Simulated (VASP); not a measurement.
# NbTe7 (P-6m2) in VASP: further runs, part 2 of 2

VASP 6.6.1. The steps go on from the part before.

## (3) Single point, PBE

This run uses another cell than the first one, of 31.64 Å³/atom.

Input file INCAR:

```
PREC = Accurate ; ENCUT = 500
EDIFF = 1E-6 ; ISMEAR = 0
SIGMA = 0.2 ; LREAL = False
LASPH = True ; NELM = 120
ALGO = Normal ; ISIF = 2
LWAVE = False ; LCHARG = False
GGA = PE ; NBANDS = 38
GGA_COMPAT = False
```

Input file KPOINTS:

```
Automatic mesh
0
Gamma
  3 3 3
```

Input file POSCAR:

```
NbTe7
1.0
    8.5331991553     -0.0000000032      0.0000000000
   -4.2665995749      7.3899672457      0.0000000000
    0.0000000000      0.0000000000      4.0139994905
Nb Te
1 7
Direct
    0.0000000000      0.0000000000      0.5000000000
    0.5118509493      0.0237018986      0.5000000000
    0.9762981014      0.4881490507      0.5000000000
    0.5118509493      0.4881490507      0.5000000000
    0.1401114745      0.8598885255      0.0000000000
    0.7197770510      0.8598885255      0.0000000000
    0.1401114745      0.2802229490      0.0000000000
    0.6666666667      0.3333333333      0.0000000000
```

Potentials or basis: VASP PAW PBE potentials, release 64 (Nb_sv, Te).

Started as:

```
> cat potpaw_PBE.64/Nb_sv/POTCAR potpaw_PBE.64/Te/POTCAR > POTCAR
> mpirun -np 1 vasp_std > vasp.out
```

OUTCAR:

```text
PREC = Accurate
   ENCUT = 500
   EDIFF = 1E-6
   ISMEAR = 0
   LREAL = False
   LASPH = True
   NELM = 120
   ISIF = 2
   GGA = PE

 ion  position               nearest neighbor table
   1  0.000  0.000  0.500-   6 2.88   6 2.88   5 2.88   5 2.88   7 2.88   7 2.88
   2  0.512  0.024  0.500-   8 3.04   8 3.04   5 3.41   5 3.41   6 3.41   6 3.41
   3  0.976  0.488  0.500-   8 3.04   8 3.04   7 3.41   7 3.41   5 3.41   5 3.41
   4  0.512  0.488  0.500-   8 3.04   8 3.04   7 3.41   7 3.41   6 3.41   6 3.41
   5  0.140  0.860  0.000-   1 2.88   1 2.88   2 3.41   2 3.41   3 3.41   3 3.41   6 3.59   7 3.59

   6  0.720  0.860  0.000-   1 2.88   1 2.88   2 3.41   2 3.41   4 3.41   4 3.41   5 3.59   7 3.59

   7  0.140  0.280  0.000-   1 2.88   1 2.88   4 3.41   4 3.41   3 3.41   3 3.41   6 3.59   5 3.59

   8  0.667  0.333  0.000-   3 3.04   3 3.04   2 3.04   2 3.04   4 3.04   4 3.04

  LATTYP: Found a hexagonal cell.
 ALAT       =     8.5331991553
 C/A-ratio  =     0.4703979618

  Lattice vectors:

 A1 = (   8.5331991553,  -0.0000000032,   0.0000000000)
 A2 = (  -4.2665995749,   7.3899672457,   0.0000000000)
 A3 = (   0.0000000000,   0.0000000000,   4.0139994905)

Analysis of symmetry for initial positions (statically):
=====================================================================
 Subroutine PRICEL returns:
 Original cell was already a primitive cell.

 Routine SETGRP: Setting up the symmetry group for a
 hexagonal supercell.

 Subroutine GETGRP returns: Found 12 space group operations
 (whereof 12 operations were pure point group operations)
 out of a pool of 24 trial point group operations.

The static configuration has the point symmetry D_3h.

Analysis of symmetry for dynamics (positions and initial velocities):
=====================================================================
 Subroutine PRICEL returns:
 Original cell was already a primitive cell.

 Routine SETGRP: Setting up the symmetry group for a
 hexagonal supercell.

 Subroutine GETGRP returns: Found 12 space group operations
 (whereof 12 operations were pure point group operations)
 out of a pool of 24 trial point group operations.

The dynamic configuration has the point symmetry D_3h.

 Subroutine INISYM returns: Found 12 space group operations
 (whereof 12 operations are pure point group operations),
 and found     1 'primitive' translations

----------------------------------------------------------------------------------------

                                     Primitive cell

  volume of cell :     253.1231

  direct lattice vectors                    reciprocal lattice vectors
     8.533199155 -0.000000003  0.000000000     0.117189343  0.067659299  0.000000000
    -4.266599575  7.389967246  0.000000000     0.000000000  0.135318597  0.000000000
     0.000000000  0.000000000  4.013999490     0.000000000  0.000000000  0.249128083

  length of vectors
     8.533199155  8.533199155  4.013999490     0.135318597  0.135318597  0.249128083

  position of ions in fractional coordinates (direct lattice)
     0.000000000  0.000000000  0.500000000
     0.511850949  0.023701899  0.500000000
     0.976298101  0.488149051  0.500000000
     0.511850949  0.488149051  0.500000000
     0.140111475  0.859888525  0.000000000
[... 45 lines left out ...]
  0.333333  0.333333  0.000000      2.000000
  0.000000  0.000000  0.333333      2.000000
  0.333333  0.000000  0.333333     12.000000
  0.333333  0.333333  0.333333      4.000000
   k-points           NKPTS =      6   k-points in BZ     NKDIM =      6   number of bands    NBANDS=     38
   number of dos      NEDOS =    301   number of ions     NIONS =      8
   total plane-waves  NPLWV = 122880
   dimension x,y,z NGX =    64 NGY =   64 NGZ =   30
   dimension x,y,z NGXF=   128 NGYF=  128 NGZF=   60
   ions per type =               1   7
   NGX,Y,Z   is equivalent  to a cutoff of  12.47, 12.47, 12.42 a.u.
   NGXF,Y,Z  is equivalent  to a cutoff of  24.94, 24.94, 24.85 a.u.
 SYSTEM =  unknown system
   PREC   = accura    normal or accurate (medium, high low for compatibility)
   ISTART =      0    job   : 0-new  1-cont  2-samecut
   ICHARG =      2    charge: 1-file 2-atom 10-const
   ISPIN  =      1    spin polarized calculation?
   LNONCOLLINEAR =      F non collinear calculations
   LSORBIT =      F    spin-orbit coupling
   LASPH  =      T    aspherical Exc in radial PAW
   ENCUT  =  500.0 eV  36.75 Ry    6.06 a.u.  15.56 15.56  7.32*2*pi/ulx,y,z
   NELM   =    120;   NELMIN=  2; NELMDL= -5     # of ELM steps
   EDIFF  = 0.1E-05   stopping-criterion for ELM
   LREAL  =      F    real-space projection
   EDIFFG = 0.1E-04   stopping-criterion for IOM
   NSW    =      0    number of steps for IOM
   IBRION =     -1    ionic relax: 0-MD 1-quasi-New 2-CG
   NFREE  =      0    steps in history (QN), initial steepest desc. (CG)
   ISIF   =      2    stress and relaxation
   ISYM   =      2    0-nonsym 1-usesym 2-fastsym
   POTIM  = 0.5000    time-step for ionic-motion
   TEBEG  =    0.0;   TEEND  =   0.0 temperature during run
   PSTRESS=    0.0 pullay stress
   NELECT =      55.0000    total number of electrons
   NUPDOWN=      -1.0000    fix difference up-down
   EMIN   =  10.00;   EMAX   =-10.00  energy-range for DOS
   EFERMI =   0.00;   METHOD = LEGACY
   ISMEAR =     0;   SIGMA  =   0.20  broadening in eV -4-tet -1-fermi 0-gaus
   EFERMI_NEDOS =   21; number of points for ismear=-14 and -15
   IALGO  =     38    algorithm
   IMIX   =      4    mixing-type and parameters
     AMIX     =   0.40;   BMIX     =  1.00
     AMIX_MAG =   1.60;   BMIX_MAG =  1.00
  volume/ion in A,a.u.               =      31.64       213.52
  Fermi-wavevector in a.u.,A,eV,Ry     =   0.984204  1.859876 13.179388  0.968658
  Thomas-Fermi vector in A             =   2.115419
   LORBIT       =      0    0 simple, 1 ext, 2 COOP (PROOUT), +10 PAW based schemes
   GGA     = PE    functional components
   LHFCALC =     F    Hartree Fock is set to
   AEXX    =    0.0000 exact exchange contribution
   IVDW    =     0    specifies the selected vdW correction
   LEPSILON=     F    determine dielectric tensor
   LRPA    =     F    only Hartree local field effects (RPA)
 non-spin polarized calculation
 Gauss-broadening in eV      SIGMA  =   0.20
  energy-cutoff  :      500.00
  volume of cell :      253.12
 maximum number of plane-waves:      6445
 NGX is ok and might be reduce to    64
   NGX = 31   NGY = 31   NGZ = 15

 number of electron      55.0000003 magnetization

 Free energy of the ion-electron system (eV)
  ---------------------------------------------------
  ext. energy  EPLUGINS =         0.00000000
  ---------------------------------------------------
  free energy    TOTEN  =       -30.68763354 eV

  energy without entropy =      -30.48782944  energy(sigma->0) =      -30.58773149

 E-fermi :   6.3906     XC(G=0):  -9.3861

 val. band max:        6.3656632260   @ k =   0.3333   0.3333   0.3333
 cond. band min:       6.4133882404   @ k =   0.3333   0.3333   0.0000
 fundamental gap:      0.0477250143
 Fermi energy:         6.3906382156

 k-point     1 :       0.0000    0.0000    0.0000
  band No.  band energies     occupation
      1     -49.0716      2.00000
      2     -25.1555      2.00000
      3     -25.1040      2.00000
      4     -25.1040      2.00000
      5      -7.2371      2.00000
      6      -5.4860      2.00000
[... 235 lines left out ...]
     37       9.5542      0.00000
     38      10.4287      0.00000

------------------------ aborting loop because EDIFF is reached ----------------------------------------

  FORCE on cell =-STRESS in cart. coord.  units (eV):
  Direction    XX          YY          ZZ          XY          YZ          ZX
  --------------------------------------------------------------------------------------
  -------------------------------------------------------------------------------------
  Total        0.1440678      0.1440678     -0.0696282     -0.0000000      0.0000000      0.0000000
  in kB        0.9118972      0.9118972     -0.4407211     -0.0000000      0.0000000      0.0000000
  external PRESSURE =       0.4610245 kB  Pullay stress =       0.0000000 kB

 VOLUME and BASIS-vectors are now :
 -----------------------------------------------------------------------------
  energy-cutoff  :      500.00
  volume of cell :      253.12
      direct lattice vectors                 reciprocal lattice vectors
     8.533199155 -0.000000003  0.000000000     0.117189343  0.067659299  0.000000000
    -4.266599575  7.389967246  0.000000000     0.000000000  0.135318597  0.000000000
     0.000000000  0.000000000  4.013999490     0.000000000  0.000000000  0.249128083

 POSITION                                       TOTAL-FORCE (eV/Angst)
 -----------------------------------------------------------------------------------
      0.00000      0.00000      2.00700        -0.000000      0.000000     -0.000000
      4.26660      0.17516      2.00700        -0.000000     -0.004036      0.000000
      6.24821      3.60741      2.00700         0.003496      0.002018      0.000000
      2.28499      3.60741      2.00700        -0.003496      0.002018      0.000000
     -2.47320      6.35455      0.00000        -0.008379      0.004838     -0.000000
      2.47320      6.35455      0.00000         0.008379      0.004838     -0.000000
      0.00000      2.07084      0.00000        -0.000000     -0.009675      0.000000
      4.26660      2.46332      0.00000        -0.000000      0.000000     -0.000000
 -----------------------------------------------------------------------------------
    total drift:                                0.000000     -0.000000      0.000000

  FREE ENERGIE OF THE ION-ELECTRON SYSTEM (eV)
  ---------------------------------------------------
  free  energy   TOTEN  =       -30.6876335378 eV

  energy  without entropy=      -30.4878294410  energy(sigma->0) =      -30.58773149
```

Wall time 72 s (1 thread of Intel Xeon 8481C, shared host); peak memory 0.35 GiB.

What came out:

```yaml
Free_energy: -30.6876 eV
Pressure: 0.0 GPa
Largest_force: 0.010 eV/Å
Band_gap_on_the_k_mesh: zero (an odd number of electrons rules out a gap without spin polarisation)
```

Forces on the atoms (eV/Å):
```
Nb   0.000  0.000  0.000
Te   0.000 -0.004  0.000
Te   0.003  0.002  0.000
Te  -0.003  0.002  0.000
Te  -0.008  0.005  0.000
Te   0.008  0.005  0.000
Te   0.000 -0.010  0.000
Te   0.000  0.000  0.000
```

Levels at points of the mesh, in eV from the Fermi level:
| k point | band 23 | band 24 | band 25 | band 26 | band 27 | band 28 | band 29 | band 30 | band 31 | band 32 |
| --- | --- | --- | --- | --- | --- | --- | --- | --- | --- | --- |
| (0.00, 0.00, 0.00) | -1.58 | -1.20 | -0.70 | -0.70 | -0.29 | -0.29 | 0.04 | 1.37 | 1.37 | 1.69 |

Caveat: the k points lie up to 0.52 Å⁻¹ apart, too coarse for converged energies and pressures of a metal; spin-orbit coupling is left out, which moves the levels of the heavy elements; an odd number of electrons without spin polarisation forces a metal; a magnetic or distorted state may lie lower.

The gap in the log of VASP goes by the Fermi energy; the results here count the filled bands.